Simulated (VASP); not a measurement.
Wanted: the native input for a VASP 6.6.1 run.

```
Task                   : relaxation of cell and atoms
Functional             : PBE
Potentials or basis    : VASP PAW PBE potentials, release 64 (Be, Rh_pv, S)
Cutoff                 : 600 eV
k mesh                 : 10 × 10 × 10
Occupations            : gaussian, width 0.1 eV
Spin                   : no spin polarisation
Dipole correction      : no
Further INCAR settings : ALGO = Normal; EDIFF = 1e-06; IBRION = 2; EDIFFG = -0.01; NSW = 100; ISIF = 3
```

The structure of BeRhS3 lies in POSCAR:

```
BeRhS3
1.0
    4.2276104345      0.0000000000      0.0000000000
    0.0000000000      4.2276104345      0.0000000000
    0.0000000000      0.0000000000      4.2276104345
Be Rh S
1 1 3
Direct
    0.5000000000      0.5000000000      0.5000000000
    0.0000000000      0.0000000000      0.0000000000
    0.5000000000      0.0000000000      0.5000000000
    0.0000000000      0.5000000000      0.5000000000
    0.5000000000      0.5000000000      0.0000000000
```

The cell was generated, and may not be a known phase.

One way to write it, as run:

INCAR

```
SYSTEM = BeRhS3
PREC = Accurate ; ENCUT = 600
EDIFF = 1E-6 ; ISMEAR = 0
SIGMA = 0.1 ; LREAL = .False.
LASPH = .True. ; NELM = 60
ALGO = Normal ; ISIF = 3
LWAVE = .False. ; LCHARG = .False.
GGA = PE ; IBRION = 2
NSW = 100 ; EDIFFG = -0.01
```

KPOINTS

```
Automatic mesh
0
Gamma
  10 10 10
  0 0 0
```

Potentials or basis: VASP PAW PBE potentials, release 64 (Be, Rh_pv, S).

Run with:

```console
$ cat potpaw_PBE.64/Be/POTCAR potpaw_PBE.64/Rh_pv/POTCAR potpaw_PBE.64/S/POTCAR > POTCAR
$ mpirun -np 1 vasp_std > vasp.out
```

It gave:

```yaml
Relaxed_volume: 15.05 Å³/atom
Relaxed_cell: a = 4.222 Å, b = 4.222 Å, c = 4.222 Å, α = 90.00°, β = 90.00°, γ = 90.00°
Space_group_after_relaxing_to_0.1_Å: Pm-3m (No. 221)
Energy_gained_by_relaxing: 0.1 meV/atom
Ionic_steps: 2
Pressure_after_relaxing: 0.0 GPa
```

Caveat: the highest band is partly filled, so the run has too few bands.

Run time: 110 s on 1 thread of Intel(R) Xeon(R) Platinum 8488C (Sapphire Rapids), on a shared host, peak memory 0.28 GiB.
